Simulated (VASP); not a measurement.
Crystal: K3Ba.

```
CELL_PARAMETERS angstrom
7.41561 0.00000 0.00000
3.70781 6.42211 0.00000
3.70781 2.14070 6.05482
ATOMIC_POSITIONS crystal
K 0.25000 0.25000 0.25000
K 0.75000 0.75000 0.75000
K 0.50000 0.50000 0.50000
Ba 0.00000 0.00000 0.00000
```

| Item | Value |
| --- | --- |
| Program | VASP 6.6.1 |
| Task | relaxation of cell and atoms |
| Functional | PBEsol |
| Potentials or basis | VASP PAW PBE potentials, release 64 (K_sv, Ba_sv) |
| Cutoff | 600 eV |
| k mesh | 4 × 4 × 4 |
| Occupations | gaussian, width 0.02 eV |
| Spin | no spin polarisation |

At the start: pressure -0.2 GPa; volume 72.09 Å³/atom.

Problem. Where does the relaxation end?

Solution. Over 3 steps the energy falls by 2.7 meV/atom and the volume is 68.91 Å³/atom (-4.4 %); space group Fm-3m (No. 225, to 0.1 Å) before and after.

Step by step:
| step | energy change (eV) | largest force (eV/Å) | pressure (GPa) | volume (Å³) |
| --- | --- | --- | --- | --- |
| 1 | 0.0000 | 0.0000 | -0.23 | 288.35 |
| 2 | -0.0054 | 0.0000 | -0.17 | 284.06 |
| 3 | -0.0108 | 0.0000 | -0.03 | 275.65 |

Final structure:
```cif
data_structure
_symmetry_space_group_name_H-M 'P 1'
_symmetry_Int_Tables_number 1
_cell_length_a 7.3051
_cell_length_b 7.3051
_cell_length_c 7.3051
_cell_angle_alpha 60.000
_cell_angle_beta 60.000
_cell_angle_gamma 60.000
_cell_volume 275.65
loop_
_atom_site_label
_atom_site_type_symbol
_atom_site_fract_x
_atom_site_fract_y
_atom_site_fract_z
_atom_site_occupancy
K1 K 0.25000 0.25000 0.25000 1
K2 K 0.75000 0.75000 0.75000 1
K3 K 0.50000 0.50000 0.50000 1
Ba1 Ba 0.00000 0.00000 0.00000 1
```

Caveat: the PAW data sets were made with another functional, which shifts forces and pressure a little.

The PBEsol cell relaxation behind this (4 atoms in its input) took 3.2 min of wall time on one MPI rank of AMD EPYC 7R13 (Zen 3). Command: `mpirun -np 1 vasp_std > vasp.out`. The host was shared with other jobs.
